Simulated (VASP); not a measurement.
# WSeS (v_r2.b) in VASP: single point with PBEsol+D3(BJ)

Aim: the single point of WSeS (v_r2.b) with PBEsol+D3(BJ).

Program: VASP 6.6.1. These are calculated values, not measurements. Logs are shortened: lines on timing, memory, paths and dates and some standing lists are left out, and cuts for length are marked.

## (1) The cell of the first run

The cell holds a slab with vacuum, 3 atoms: a = 3.228 Å, b = 3.228 Å, c = 24.520 Å, α = 90.00°, β = 90.00°, γ = 120.00°.

## (2) Single point, PBEsol+D3(BJ)

INCAR

```
SYSTEM = WSeS
ALGO = Normal ; DIPOL = 0.5 0.5 0.629
EDIFF = 1E-6 ; ENCUT = 400
GGA = PS ; GGA_COMPAT = .False.
IDIPOL = 3 ; ISIF = 2
ISMEAR = 0 ; IVDW = 12
LASPH = .True. ; LCHARG = .False.
LDIPOL = .True. ; LREAL = .False.
LWAVE = .False. ; NBANDS = 20
NELM = 120 ; NELMDL = -8
PREC = Accurate ; SIGMA = 0.04
```

KPOINTS

```
k-points
0
Gamma
  12 12 1
  0 0 0
```

POSCAR

```
WSeS
1.0
    3.2276466876      0.0000000000      0.0000000000
   -1.6138233438      2.7952240259      0.0000000000
    0.0000000000      0.0000000000     24.5200000000
S W Se
1 1 1
Direct
    0.6666666667      0.3333333333      0.5646443723
    0.3333333333      0.6666666667      0.6264545933
    0.6666666667      0.3333333333      0.6956502188
```

Potentials or basis: VASP PAW PBE potentials, release 64 (S, W_sv, Se).

Command:

```console
> cat potpaw_PBE.64/S/POTCAR potpaw_PBE.64/W_sv/POTCAR potpaw_PBE.64/Se/POTCAR > POTCAR
> mpirun -np 1 vasp_std > vasp.out
```

OUTCAR:

```text
SYSTEM = WSeS
   EDIFF = 1E-6
   ENCUT = 400
   GGA = PS
   ISIF = 2
   ISMEAR = 0
   IVDW = 12
   LASPH = .True.
   LREAL = .False.
   NELM = 120
   NELMDL = -8
   PREC = Accurate
 IVDW          = 12

 ion  position               nearest neighbor table
   1  0.667  0.333  0.565-   2 2.40   2 2.40   2 2.40
   2  0.333  0.667  0.626-   1 2.40   1 2.40   1 2.40   3 2.52   3 2.52   3 2.52
   3  0.667  0.333  0.696-   2 2.52   2 2.52   2 2.52

  LATTYP: Found a hexagonal cell.
 ALAT       =     3.2276466876
 C/A-ratio  =     7.5968661918

  Lattice vectors:

 A1 = (   3.2276466876,   0.0000000000,   0.0000000000)
 A2 = (  -1.6138233438,   2.7952240259,   0.0000000000)
 A3 = (   0.0000000000,   0.0000000000,  24.5200000000)

Analysis of symmetry for initial positions (statically):
=====================================================================
 Subroutine PRICEL returns:
 Original cell was already a primitive cell.

 Routine SETGRP: Setting up the symmetry group for a
 hexagonal supercell.

 Subroutine GETGRP returns: Found  6 space group operations
 (whereof  6 operations were pure point group operations)
 out of a pool of 24 trial point group operations.

The static configuration has the point symmetry C_3v.

Analysis of symmetry for dynamics (positions and initial velocities):
=====================================================================
 Subroutine PRICEL returns:
 Original cell was already a primitive cell.

 Routine SETGRP: Setting up the symmetry group for a
 hexagonal supercell.

 Subroutine GETGRP returns: Found  6 space group operations
 (whereof  6 operations were pure point group operations)
 out of a pool of 24 trial point group operations.

The dynamic configuration has the point symmetry C_3v.

 Subroutine INISYM returns: Found  6 space group operations
 (whereof  6 operations are pure point group operations),
 and found     1 'primitive' translations

----------------------------------------------------------------------------------------

                                     Primitive cell

  volume of cell :     221.2193

  direct lattice vectors                    reciprocal lattice vectors
     3.227646688  0.000000000  0.000000000     0.309823254  0.178876539  0.000000000
    -1.613823344  2.795224026  0.000000000     0.000000000  0.357753078  0.000000000
     0.000000000  0.000000000 24.520000000     0.000000000  0.000000000  0.040783034

  length of vectors
     3.227646688  3.227646688 24.520000000     0.357753078  0.357753078  0.040783034

  position of ions in fractional coordinates (direct lattice)
     0.666666667  0.333333333  0.564644372
     0.333333333  0.666666667  0.626454593
     0.666666667  0.333333333  0.695650219

  ion indices of the primitive-cell ions
   primitive index   ion index
                 1           1
                 2           2
                 3           3

----------------------------------------------------------------------------------------

 KPOINTS: k-points

Automatic generation of k-mesh.
 Grid dimensions read from file:
 generate k-points for:   12   12    1

 Generating k-lattice:

  Cartesian coordinates                     Fractional coordinates (reciprocal lattice)
     0.025818605  0.014906378  0.000000000     0.083333333  0.000000000  0.000000000
     0.000000000  0.029812757  0.000000000     0.000000000  0.083333333  0.000000000
     0.000000000  0.000000000  0.040783034     0.000000000  0.000000000  1.000000000

  Length of vectors
     0.029812757  0.029812757  0.040783034

  Shift w.r.t. Gamma in fractional coordinates (k-lattice)
     0.000000000  0.000000000  0.000000000

 Subroutine IBZKPT returns following result:
 ===========================================

 Found     19 irreducible k-points:

 Following reciprocal coordinates:
            Coordinates               Weight
  0.000000  0.000000  0.000000      1.000000
  0.083333 -0.000000  0.000000      6.000000
  0.166667  0.000000  0.000000      6.000000
  0.250000 -0.000000  0.000000      6.000000
  0.333333  0.000000  0.000000      6.000000
  0.416667 -0.000000  0.000000      6.000000
[... 11 lines left out ...]
  0.333333  0.250000  0.000000     12.000000
  0.333333  0.333333  0.000000      2.000000
   k-points           NKPTS =     19   k-points in BZ     NKDIM =     19   number of bands    NBANDS=     20
   number of dos      NEDOS =    301   number of ions     NIONS =      3
   total plane-waves  NPLWV =  92160
   dimension x,y,z NGX =    24 NGY =   24 NGZ =  160
   dimension x,y,z NGXF=    48 NGYF=   48 NGZF=  320
   ions per type =               1   1   1
   NGX,Y,Z   is equivalent  to a cutoff of  12.36, 12.36, 10.85 a.u.
   NGXF,Y,Z  is equivalent  to a cutoff of  24.72, 24.72, 21.70 a.u.
 SYSTEM =  WSeS
   PREC   = accura    normal or accurate (medium, high low for compatibility)
   ISTART =      0    job   : 0-new  1-cont  2-samecut
   ICHARG =      2    charge: 1-file 2-atom 10-const
   ISPIN  =      1    spin polarized calculation?
   LNONCOLLINEAR =      F non collinear calculations
   LSORBIT =      F    spin-orbit coupling
   LASPH  =      T    aspherical Exc in radial PAW
   ENCUT  =  400.0 eV  29.40 Ry    5.42 a.u.   5.26  5.26 39.99*2*pi/ulx,y,z
   NELM   =    120;   NELMIN=  2; NELMDL= -8     # of ELM steps
   EDIFF  = 0.1E-05   stopping-criterion for ELM
   LREAL  =      F    real-space projection
   EDIFFG = 0.1E-04   stopping-criterion for IOM
   NSW    =      0    number of steps for IOM
   IBRION =     -1    ionic relax: 0-MD 1-quasi-New 2-CG
   NFREE  =      0    steps in history (QN), initial steepest desc. (CG)
   ISIF   =      2    stress and relaxation
   ISYM   =      2    0-nonsym 1-usesym 2-fastsym
   POTIM  = 0.5000    time-step for ionic-motion
   TEBEG  =    0.0;   TEEND  =   0.0 temperature during run
   PSTRESS=    0.0 pullay stress
   NELECT =      26.0000    total number of electrons
   NUPDOWN=      -1.0000    fix difference up-down
   EMIN   =  10.00;   EMAX   =-10.00  energy-range for DOS
   EFERMI =   0.00;   METHOD = LEGACY
   ISMEAR =     0;   SIGMA  =   0.04  broadening in eV -4-tet -1-fermi 0-gaus
   EFERMI_NEDOS =   21; number of points for ismear=-14 and -15
   IALGO  =     38    algorithm
   IMIX   =      4    mixing-type and parameters
     AMIX     =   0.40;   BMIX     =  1.00
     AMIX_MAG =   1.60;   BMIX_MAG =  1.00
  volume/ion in A,a.u.               =      73.74       497.62
  Fermi-wavevector in a.u.,A,eV,Ry     =   0.801909  1.515388  8.749329  0.643058
  Thomas-Fermi vector in A             =   1.909485
   LORBIT       =      0    0 simple, 1 ext, 2 COOP (PROOUT), +10 PAW based schemes
   GGA     = PS    functional components
   LHFCALC =     F    Hartree Fock is set to
   AEXX    =    0.0000 exact exchange contribution
   IVDW    =    12    specifies the selected vdW correction
   LEPSILON=     F    determine dielectric tensor
   LRPA    =     F    only Hartree local field effects (RPA)
 non-spin polarized calculation
 Gauss-broadening in eV      SIGMA  =   0.04
  energy-cutoff  :      400.00
  volume of cell :      221.22
 maximum number of plane-waves:      4042
 NGX is ok and might be reduce to    24
   NGX = 11   NGY = 11   NGZ = 79

 dipolmoment           0.000000      0.000000      0.000018 electrons x Angstroem

 number of electron      26.0000004 magnetization

 dipolmoment           0.000000      0.000000     -0.033745 electrons x Angstroem

 Free energy of the ion-electron system (eV)
  ---------------------------------------------------
  ext. energy  EPLUGINS =         0.00000000
  ---------------------------------------------------
  free energy    TOTEN  =       -24.20840557 eV

  energy without entropy =      -24.20840557  energy(sigma->0) =      -24.20840557

 E-fermi :  -2.1527     XC(G=0):  -3.2314

 val. band max:       -2.4741344734   @ k =   0.3333   0.3333   0.0000
 cond. band min:      -0.7454474935   @ k =   0.3333   0.3333   0.0000
 fundamental gap:      1.7286869799
 Fermi energy:        -2.1526654381

 k-point     1 :       0.0000    0.0000    0.0000
  band No.  band energies     occupation
      1     -76.3742      2.00000
      2     -40.6350      2.00000
      3     -40.4841      2.00000
      4     -40.4841      2.00000
      5     -17.3421      2.00000
      6     -15.7501      2.00000
[... 12 lines left out ...]
     19       2.7690      0.00000
     20       3.0307      0.00000

 k-point     2 :       0.0833   -0.0000    0.0000
  band No.  band energies     occupation
      1     -76.3733      2.00000
      2     -40.6313      2.00000
      3     -40.5040      2.00000
      4     -40.4887      2.00000
      5     -17.2302      2.00000
      6     -15.7015      2.00000
[... 12 lines left out ...]
     19       3.0647      0.00000
     20       3.1687      0.00000

 k-point     3 :       0.1667    0.0000    0.0000
  band No.  band energies     occupation
      1     -76.3707      2.00000
      2     -40.6212      2.00000
      3     -40.5580      2.00000
      4     -40.5014      2.00000
      5     -16.9100      2.00000
      6     -15.5633      2.00000
[... 12 lines left out ...]
     19       3.5431      0.00000
     20       3.5879      0.00000

 k-point     4 :       0.2500   -0.0000    0.0000
  band No.  band energies     occupation
      1     -76.3673      2.00000
      2     -40.6310      2.00000
      3     -40.6074      2.00000
      4     -40.5186      2.00000
      5     -16.4297      2.00000
      6     -15.3602      2.00000
[... 314 lines left out ...]
 k-point    18 :       0.3333    0.2500    0.0000
  band No.  band energies     occupation
      1     -76.3591      2.00000
      2     -40.7244      2.00000
      3     -40.6368      2.00000
      4     -40.5747      2.00000
      5     -14.9903      2.00000
      6     -14.7536      2.00000
[... 12 lines left out ...]
     19       5.0422      0.00000
     20       6.4143      0.00000

 k-point    19 :       0.3333    0.3333    0.0000
  band No.  band energies     occupation
      1     -76.3586      2.00000
      2     -40.7020      2.00000
      3     -40.6713      2.00000
      4     -40.5728      2.00000
      5     -14.8966      2.00000
      6     -14.7069      2.00000
[... 12 lines left out ...]
     19       4.3715      0.00000
     20       6.7174      0.00000

------------------------ aborting loop because EDIFF is reached ----------------------------------------

 vacuum level on the upper side and lower side of the slab       (xc-potential included)        -0.339         0.322

 Edisp (eV)   -0.79590

 E8    (eV) :    -0.5463

  FORCE on cell =-STRESS in cart. coord.  units (eV):
  Direction    XX          YY          ZZ          XY          YZ          ZX
  --------------------------------------------------------------------------------------
  -------------------------------------------------------------------------------------
  Total      -1.19083    -1.19083     0.28955     0.00000     0.00000     0.00000
  in kB      -8.62456    -8.62456     2.09704     0.00000     0.00000     0.00000
  external pressure =       -5.05 kB  Pullay stress =        0.00 kB

 VOLUME and BASIS-vectors are now :
 -----------------------------------------------------------------------------
  energy-cutoff  :      400.00
  volume of cell :      221.22
      direct lattice vectors                 reciprocal lattice vectors
     3.227646688  0.000000000  0.000000000     0.309823254  0.178876539  0.000000000
    -1.613823344  2.795224026  0.000000000     0.000000000  0.357753078  0.000000000
     0.000000000  0.000000000 24.520000000     0.000000000  0.000000000  0.040783034

 POSITION                                       TOTAL-FORCE (eV/Angst)
 -----------------------------------------------------------------------------------
      1.61382      0.93174     13.84508        -0.000000     -0.000000     -0.153458
     -0.00000      1.86348     15.36067         0.000000     -0.000000      0.102586
      1.61382      0.93174     17.05734         0.000000      0.000000      0.050872
 -----------------------------------------------------------------------------------
    total drift:                                0.000000     -0.000000      0.000183

  FREE ENERGIE OF THE ION-ELECTRON SYSTEM (eV)
  ---------------------------------------------------
  free  energy   TOTEN  =       -25.0043032944 eV

  energy  without entropy=      -25.0043032944  energy(sigma->0) =      -25.00430329

 vacuum level on the upper side and lower side of the slab         2.649         3.340
```

It took 3.2 min on 1 thread of Intel Xeon 8259CL, shared host; peak memory 0.31 GiB.

Results:

- Free energy: -25.0043 eV
- Largest force: 0.153 eV/Å
- Band gap on the k mesh: 1.73 eV, direct
- Dispersion energy per atom: -0.265 eV

Forces in eV/Å, atoms in the order of the input:
```
S    0.000  0.000 -0.153
W    0.000  0.000  0.103
Se   0.000  0.000  0.051
```

Caveat: the PAW data sets were made with another functional, which shifts forces and pressure a little; spin-orbit coupling is left out, which moves the levels of the heavy elements.
